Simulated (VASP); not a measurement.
# Al3Si2F (Immm) in VASP: single point with PBE

Aim: the single point of Al3Si2F with PBE.

All numbers are computed with VASP 6.6.1; they aren't measurements. Logs are shortened: lines on timing, memory, paths and dates and some standing lists are left out, and cuts for length are marked.

**1. The cell of the first run**

Symmetry: Immm, No. 71, orthorhombic system. The conventional cell has a = 3.166 Å, b = 5.075 Å, c = 11.993 Å, α = 90.00°, β = 90.00°, γ = 90.00°. Within 3.3 Å of Al (site symmetry mm2) lie 2 F at 2.48 Å and 4 Si at 2.54 to 2.64 Å and 2 Al at 3.17 Å. Within 3.3 Å of Al (site symmetry mmm) lie 4 Si at 2.52 Å and 2 F at 2.54 Å and 2 Al at 3.17 Å. Within 3.3 Å of Si (site symmetry mm2) lie 6 Al at 2.52 to 2.64 Å and 2 Si at 3.17 Å. F (site symmetry mmm) has 6 Al at 2.48 to 2.54 Å and 2 F at 3.17 Å within 3.3 Å.

**2. Single point, PBE**

INCAR

```
  PREC = Accurate
  ENCUT = 600
  EDIFF = 1E-6
  ISMEAR = 0
  SIGMA = 0.15
  LREAL = False
  LASPH = True
  NELM = 120
  ALGO = Normal
  ISIF = 2
  LWAVE = False
  LCHARG = False
  GGA = PE
  NBANDS = 21
  GGA_COMPAT = False
```

KPOINTS

```
Automatic mesh
0
Gamma
  4 4 4
```

POSCAR

```
Al3Si2F
1.0
   -1.5829706541      2.5373596163      5.9963993040
    1.5829706541     -2.5373596163      5.9963993040
    1.5829706541      2.5373596163     -5.9963993040
Al Si F
3 2 1
Direct
    0.8404002811      0.3404002811      0.5000000000
    0.1595997189      0.6595997189      0.5000000000
    0.5000000000      0.0000000000      0.5000000000
    0.6640119930      0.6640119930      0.0000000000
    0.3359880070      0.3359880070      0.0000000000
    0.0000000000      0.0000000000      0.0000000000
```

Potentials or basis: VASP PAW PBE potentials, release 64 (Al, Si, F).

Started as:

```
$ cat potpaw_PBE.64/Al/POTCAR potpaw_PBE.64/Si/POTCAR potpaw_PBE.64/F/POTCAR > POTCAR
$ mpirun -np 1 vasp_std > vasp.out
```

OUTCAR:

```text
PREC = Accurate
   ENCUT = 600
   EDIFF = 1E-6
   ISMEAR = 0
   LREAL = False
   LASPH = True
   NELM = 120
   ISIF = 2
   GGA = PE

 ion  position               nearest neighbor table
   1  0.840  0.340  0.500-   6 2.48   6 2.48   5 2.54   5 2.54   4 2.64   4 2.64
   2  0.160  0.660  0.500-   6 2.48   6 2.48   4 2.54   4 2.54   5 2.64   5 2.64
   3  0.500  0.000  0.500-   5 2.52   4 2.52   4 2.52   5 2.52   6 2.54   6 2.54
   4  0.664  0.664  0.000-   3 2.52   3 2.52   2 2.54   2 2.54   1 2.64   1 2.64
   5  0.336  0.336  0.000-   3 2.52   3 2.52   1 2.54   1 2.54   2 2.64   2 2.64
   6  0.000  0.000  0.000-   2 2.48   1 2.48   2 2.48   1 2.48   3 2.54   3 2.54

  LATTYP: Found a body centered orthorhombic cell.
 ALAT       =     3.1659413082
 B/A-ratio  =     1.6029100791
 C/A-ratio  =     3.7880672573

  Lattice vectors:

 A1 = (  -1.5829706541,   2.5373596163,   5.9963993040)
 A2 = (   1.5829706541,  -2.5373596163,   5.9963993040)
 A3 = (   1.5829706541,   2.5373596163,  -5.9963993040)

Analysis of symmetry for initial positions (statically):
=====================================================================
 Subroutine PRICEL returns:
 Original cell was already a primitive cell.

 Routine SETGRP: Setting up the symmetry group for a
 body centered orthorhombic supercell.

 Subroutine GETGRP returns: Found  8 space group operations
 (whereof  8 operations were pure point group operations)
 out of a pool of  8 trial point group operations.

The static configuration has the point symmetry D_2h.

Analysis of symmetry for dynamics (positions and initial velocities):
=====================================================================
 Subroutine PRICEL returns:
 Original cell was already a primitive cell.

 Routine SETGRP: Setting up the symmetry group for a
 body centered orthorhombic supercell.

 Subroutine GETGRP returns: Found  8 space group operations
 (whereof  8 operations were pure point group operations)
 out of a pool of  8 trial point group operations.

The dynamic configuration has the point symmetry D_2h.

 Subroutine INISYM returns: Found  8 space group operations
 (whereof  8 operations are pure point group operations),
 and found     1 'primitive' translations

----------------------------------------------------------------------------------------

                                     Primitive cell

  volume of cell :      96.3397

  direct lattice vectors                    reciprocal lattice vectors
    -1.582970654  2.537359616  5.996399304     0.000000000  0.197055237  0.083383373
     1.582970654 -2.537359616  5.996399304     0.315861825  0.000000000  0.083383373
     1.582970654  2.537359616 -5.996399304     0.315861825  0.197055237  0.000000000

  length of vectors
     6.700805513  6.700805513  6.700805513     0.213970917  0.326682536  0.372289483

  position of ions in fractional coordinates (direct lattice)
     0.840400281  0.340400281  0.500000000
     0.159599719  0.659599719  0.500000000
     0.500000000  0.000000000  0.500000000
     0.664011993  0.664011993  0.000000000
     0.335988007  0.335988007  0.000000000
     0.000000000  0.000000000  0.000000000

  ion indices of the primitive-cell ions
   primitive index   ion index
                 1           1
                 2           2
                 3           3
                 4           4
                 5           5
                 6           6

----------------------------------------------------------------------------------------

 KPOINTS: Automatic mesh

Automatic generation of k-mesh.
 Grid dimensions read from file:
 generate k-points for:    4    4    4

 Generating k-lattice:

  Cartesian coordinates                     Fractional coordinates (reciprocal lattice)
     0.000000000  0.049263809  0.020845843     0.250000000 -0.000000000  0.000000000
     0.078965456  0.000000000  0.020845843    -0.000000000  0.250000000  0.000000000
     0.078965456  0.049263809  0.000000000     0.000000000 -0.000000000  0.250000000

  Length of vectors
     0.053492729  0.081670634  0.093072371

  Shift w.r.t. Gamma in fractional coordinates (k-lattice)
     0.000000000  0.000000000  0.000000000

 Subroutine IBZKPT returns following result:
 ===========================================

 Found     18 irreducible k-points:

 Following reciprocal coordinates:
            Coordinates               Weight
  0.000000  0.000000  0.000000      1.000000
  0.250000  0.000000  0.000000      4.000000
  0.500000  0.000000  0.000000      2.000000
  0.000000  0.250000  0.000000      4.000000
  0.250000  0.250000  0.000000      8.000000
  0.500000  0.250000  0.000000      8.000000
[... 10 lines left out ...]
 -0.250000 -0.250000  0.250000      2.000000
  0.500000  0.500000  0.500000      1.000000
   k-points           NKPTS =     18   k-points in BZ     NKDIM =     18   number of bands    NBANDS=     21
   number of dos      NEDOS =    301   number of ions     NIONS =      6
   total plane-waves  NPLWV = 157464
   dimension x,y,z NGX =    54 NGY =   54 NGZ =   54
   dimension x,y,z NGXF=   108 NGYF=  108 NGZF=  108
   ions per type =               3   2   1
   NGX,Y,Z   is equivalent  to a cutoff of  13.40, 13.40, 13.40 a.u.
   NGXF,Y,Z  is equivalent  to a cutoff of  26.79, 26.79, 26.79 a.u.
 SYSTEM =  unknown system
   PREC   = accura    normal or accurate (medium, high low for compatibility)
   ISTART =      0    job   : 0-new  1-cont  2-samecut
   ICHARG =      2    charge: 1-file 2-atom 10-const
   ISPIN  =      1    spin polarized calculation?
   LNONCOLLINEAR =      F non collinear calculations
   LSORBIT =      F    spin-orbit coupling
   LASPH  =      T    aspherical Exc in radial PAW
   ENCUT  =  600.0 eV  44.10 Ry    6.64 a.u.  13.38 13.38 13.38*2*pi/ulx,y,z
   NELM   =    120;   NELMIN=  2; NELMDL= -5     # of ELM steps
   EDIFF  = 0.1E-05   stopping-criterion for ELM
   LREAL  =      F    real-space projection
   EDIFFG = 0.1E-04   stopping-criterion for IOM
   NSW    =      0    number of steps for IOM
   IBRION =     -1    ionic relax: 0-MD 1-quasi-New 2-CG
   NFREE  =      0    steps in history (QN), initial steepest desc. (CG)
   ISIF   =      2    stress and relaxation
   ISYM   =      2    0-nonsym 1-usesym 2-fastsym
   POTIM  = 0.5000    time-step for ionic-motion
   TEBEG  =    0.0;   TEEND  =   0.0 temperature during run
   PSTRESS=    0.0 pullay stress
   NELECT =      24.0000    total number of electrons
   NUPDOWN=      -1.0000    fix difference up-down
   EMIN   =  10.00;   EMAX   =-10.00  energy-range for DOS
   EFERMI =   0.00;   METHOD = LEGACY
   ISMEAR =     0;   SIGMA  =   0.15  broadening in eV -4-tet -1-fermi 0-gaus
   EFERMI_NEDOS =   21; number of points for ismear=-14 and -15
   IALGO  =     38    algorithm
   IMIX   =      4    mixing-type and parameters
     AMIX     =   0.40;   BMIX     =  1.00
     AMIX_MAG =   1.60;   BMIX_MAG =  1.00
  volume/ion in A,a.u.               =      16.06       108.36
  Fermi-wavevector in a.u.,A,eV,Ry     =   1.030094  1.946595 14.437050  1.061093
  Thomas-Fermi vector in A             =   2.164175
   LORBIT       =      0    0 simple, 1 ext, 2 COOP (PROOUT), +10 PAW based schemes
   GGA     = PE    functional components
   LHFCALC =     F    Hartree Fock is set to
   AEXX    =    0.0000 exact exchange contribution
   IVDW    =     0    specifies the selected vdW correction
   LEPSILON=     F    determine dielectric tensor
   LRPA    =     F    only Hartree local field effects (RPA)
 non-spin polarized calculation
 Gauss-broadening in eV      SIGMA  =   0.15
  energy-cutoff  :      600.00
  volume of cell :       96.34
 maximum number of plane-waves:      3240
 NGX is ok and might be reduce to    54

 number of electron      23.9999997 magnetization

 Free energy of the ion-electron system (eV)
  ---------------------------------------------------
  ext. energy  EPLUGINS =         0.00000000
  ---------------------------------------------------
  free energy    TOTEN  =       -26.22817237 eV

  energy without entropy =      -26.20284718  energy(sigma->0) =      -26.21550977

 E-fermi :   7.1459     XC(G=0): -10.0753

 val. band max:        7.1279022563   @ k =   0.2500   0.5000   0.0000
 cond. band min:       7.2303174682   @ k =   0.2500   0.2500   0.0000
 fundamental gap:      0.1024152119
 Fermi energy:         7.1459435577

 k-point     1 :       0.0000    0.0000    0.0000
  band No.  band energies     occupation
      1     -17.7171      2.00000
      2      -4.2501      2.00000
      3      -1.6576      2.00000
      4      -0.0023      2.00000
      5       0.0231      2.00000
      6       0.4537      2.00000
[... 13 lines left out ...]
     20      13.8265      0.00000
     21      14.2668      0.00000

 k-point     2 :       0.2500    0.0000    0.0000
  band No.  band energies     occupation
      1     -17.7154      2.00000
      2      -3.9964      2.00000
      3      -1.8792      2.00000
      4      -0.8455      2.00000
      5      -0.2989      2.00000
      6       1.1506      2.00000
[... 13 lines left out ...]
     20      13.4389      0.00000
     21      13.5828      0.00000

 k-point     3 :       0.5000    0.0000    0.0000
  band No.  band energies     occupation
      1     -17.7136      2.00000
      2      -3.5037      2.00000
      3      -2.6345      2.00000
      4      -1.2187      2.00000
      5       0.3420      2.00000
      6       0.9494      2.00000
[... 13 lines left out ...]
     20      13.0835      0.00000
     21      13.4232      0.00000

 k-point     4 :       0.0000    0.2500    0.0000
  band No.  band energies     occupation
      1     -17.6608      2.00000
      2      -3.4023      2.00000
      3      -1.1215      2.00000
      4       0.2397      2.00000
      5       0.2836      2.00000
      6       0.4438      2.00000
[... 13 lines left out ...]
     20      12.7419      0.00000
     21      13.4293      0.00000

 k-point     5 :       0.2500    0.2500    0.0000
  band No.  band energies     occupation
      1     -17.6593      2.00000
      2      -3.0647      2.00000
      3      -1.5506      2.00000
      4      -0.2201      2.00000
      5       0.1868      2.00000
      6       0.5611      2.00000
[... 13 lines left out ...]
     20      12.9482      0.00000
     21      13.5831      0.00000

 k-point     6 :       0.5000    0.2500    0.0000
  band No.  band energies     occupation
      1     -17.6579      2.00000
      2      -2.6489      2.00000
      3      -1.8482      2.00000
      4      -0.4917      2.00000
      5       0.0332      2.00000
      6       0.4999      2.00000
[... 13 lines left out ...]
     20      12.3444      0.00000
     21      12.8753      0.00000

 k-point     7 :      -0.2500    0.2500    0.0000
  band No.  band energies     occupation
      1     -17.6594      2.00000
      2      -3.2049      2.00000
      3      -0.8219      2.00000
      4      -0.3704      2.00000
      5      -0.1025      2.00000
      6       0.3689      2.00000
[... 13 lines left out ...]
     20      13.0786      0.00000
     21      13.2022      0.00000
[... 147 lines left out ...]
      1     -17.6607      2.00000
      2      -3.1985      2.00000
      3      -1.8054      2.00000
      4       0.1986      2.00000
      5       0.3674      2.00000
      6       0.4461      2.00000
[... 13 lines left out ...]
     20      12.6683      0.00000
     21      14.0729      0.00000

 k-point    15 :       0.2500   -0.2500    0.2500
  band No.  band energies     occupation
      1     -17.7136      2.00000
      2      -3.4822      2.00000
      3      -2.7208      2.00000
      4      -0.6213      2.00000
      5      -0.5987      2.00000
      6       1.1536      2.00000
[... 13 lines left out ...]
     20      13.5714      0.00000
     21      13.5913      0.00000

 k-point    16 :       0.5000   -0.2500    0.2500
  band No.  band energies     occupation
      1     -17.7152      2.00000
      2      -3.7583      2.00000
      3      -2.7349      2.00000
      4      -0.3182      2.00000
      5       0.3414      2.00000
      6       0.6928      2.00000
[... 13 lines left out ...]
     20      13.6691      0.00000
     21      13.8226      0.00000

 k-point    17 :      -0.2500   -0.2500    0.2500
  band No.  band energies     occupation
      1     -17.7170      2.00000
      2      -4.1442      2.00000
      3      -2.1956      2.00000
      4      -0.0594      2.00000
      5       0.0182      2.00000
      6       1.1468      2.00000
[... 13 lines left out ...]
     20      13.9218      0.00000
     21      14.1064      0.00000

 k-point    18 :       0.5000    0.5000    0.5000
  band No.  band energies     occupation
      1     -17.7168      2.00000
      2      -3.9993      2.00000
      3      -2.6411      2.00000
      4      -0.1116      2.00000
      5       0.2212      2.00000
      6       1.1461      2.00000
[... 13 lines left out ...]
     20      14.4021      0.00000
     21      14.7816      0.00000

------------------------ aborting loop because EDIFF is reached ----------------------------------------

  FORCE on cell =-STRESS in cart. coord.  units (eV):
  Direction    XX          YY          ZZ          XY          YZ          ZX
  --------------------------------------------------------------------------------------
  -------------------------------------------------------------------------------------
  Total        0.0617188     -0.2140047      0.2711601     -0.0000000      0.0000000      0.0000000
  in kB        1.0264137     -3.5590048      4.5095273     -0.0000000      0.0000000      0.0000000
  external PRESSURE =       0.6589787 kB  Pullay stress =       0.0000000 kB

 VOLUME and BASIS-vectors are now :
 -----------------------------------------------------------------------------
  energy-cutoff  :      600.00
  volume of cell :       96.34
      direct lattice vectors                 reciprocal lattice vectors
    -1.582970654  2.537359616  5.996399304     0.000000000  0.197055237  0.083383373
     1.582970654 -2.537359616  5.996399304     0.315861825  0.000000000  0.083383373
     1.582970654  2.537359616 -5.996399304     0.315861825  0.197055237  0.000000000

 POSITION                                       TOTAL-FORCE (eV/Angst)
 -----------------------------------------------------------------------------------
      0.00000      2.53736      4.08235        -0.000000      0.000000     -0.062032
      1.58297      0.00000      1.91405         0.000000      0.000000      0.062032
      0.00000      2.53736      0.00000         0.000000     -0.000000     -0.000000
      0.00000      0.00000      7.96336         0.000000     -0.000000     -0.011700
      0.00000      0.00000      4.02944         0.000000     -0.000000      0.011700
      0.00000      0.00000      0.00000         0.000000     -0.000000     -0.000000
 -----------------------------------------------------------------------------------
    total drift:                               -0.000000      0.000000      0.000000

  FREE ENERGIE OF THE ION-ELECTRON SYSTEM (eV)
  ---------------------------------------------------
  free  energy   TOTEN  =       -26.2281723688 eV

  energy  without entropy=      -26.2028471776  energy(sigma->0) =      -26.21550977
```

It took 1.9 min on 1 thread of Intel Xeon (Emerald Rapids), shared host; peak memory 0.4 GiB.

Results:

| Property | Result |
| --- | --- |
| Free energy | -26.2282 eV |
| Pressure | 0.1 GPa |
| Largest force | 0.062 eV/Å |
| Band gap on the k mesh | zero (bands 12 and 13 overlap by 3.17 eV) |

Forces on the atoms (eV/Å):
```
Al   0.000  0.000 -0.062
Al   0.000  0.000  0.062
Al   0.000  0.000  0.000
Si   0.000  0.000 -0.012
Si   0.000  0.000  0.012
F    0.000  0.000  0.000
```

Stress tensor (GPa, compression positive):
```
 0.10  0.00  0.00
 0.00 -0.36  0.00
 0.00  0.00  0.45
```

Levels at points of the mesh, in eV from the Fermi level:
| k point | band 10 | band 11 | band 12 | band 13 | band 14 | band 15 |
| --- | --- | --- | --- | --- | --- | --- |
| (0.00, 0.00, 0.00) | -2.14 | -1.12 | 1.31 | 1.93 | 2.94 | 3.48 |
| (0.50, 0.00, 0.00) | -2.23 | 1.29 | 1.51 | 2.31 | 2.74 | 2.90 |
| (0.00, 0.50, 0.00) | -2.37 | -1.98 | -1.88 | -1.39 | -0.57 | 2.24 |
| (0.50, 0.50, 0.00) | -3.11 | -2.76 | -1.86 | 0.34 | 0.40 | 2.21 |
| (0.50, 0.50, 0.50) | -2.48 | -2.14 | 1.22 | 1.65 | 1.89 | 2.42 |

Caveat: the k points lie up to 0.51 Å⁻¹ apart, too coarse for converged energies and pressures of a metal.

The gap in the log of VASP goes by the Fermi energy; the results here count the filled bands.